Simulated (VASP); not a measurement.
Wanted: the native input for a VASP 6.6.1 run.

```yaml
Task: single point
Functional: PBE
Potentials_or_basis: VASP PAW PBE potentials, release 64 (Sr_sv)
Cutoff: 520 eV
k_mesh: 15 × 15 × 8
Occupations: gaussian, width 0.15 eV
Spin: no spin polarisation
Dipole_correction: no
Further_INCAR_settings: ALGO = Fast; EDIFF = 1e-06; NBANDS = 17
```

The structure of Sr lies in POSCAR:

```
Sr
1.0
    4.1712157236      0.0000000000      0.0000000000
   -2.0856078618      3.6123787813      0.0000000000
    0.0000000000      0.0000000000      8.2227175560
Sr
2
Direct
    0.3333333333      0.6666666667      0.2500000000
    0.6666666667      0.3333333333      0.7500000000
```

This isn't the form of Sr at room conditions, which is fcc.

These files were run (other wordings do the same):

INCAR

```
SYSTEM = Sr
PREC     = Accurate       ! precision mode
ENCUT    = 520            ! plane-wave cutoff, eV
EDIFF    = 1E-6           ! SCF threshold, eV
ISMEAR   = 0              ! smearing method
SIGMA    = 0.15           ! smearing width, eV
LREAL    = .False.        ! projectors in reciprocal space
LASPH    = .True.         ! aspherical terms in the spheres
NELM     = 60             ! most SCF steps
ALGO     = Fast           ! electronic algorithm
ISIF     = 2              ! what is computed and relaxed
LWAVE    = .False.        ! write WAVECAR
LCHARG   = .True.         ! write CHGCAR
GGA      = PE             ! functional
LELF     = .True.         ! ELF
LVHAR    = .True.       
NBANDS   = 17             ! bands
```

KPOINTS

```
regular mesh
0
Gamma
  15 15 8
  0 0 0
```

Potentials or basis: VASP PAW PBE potentials, release 64 (Sr_sv).

Run with:

```console
$ cat potpaw_PBE.64/Sr_sv/POTCAR > POTCAR
$ mpirun -np 1 vasp_std > vasp.out
```

Results of the run:

The pressure is -0.7 GPa and the band gap on the k mesh is zero (bands 10 and 11 overlap by 0.86 eV).

Run time: 2.3 min on 1 thread of AMD EPYC 9R45 96-Core Processor (Zen 5), with other jobs on the host, peak memory 0.37 GiB.
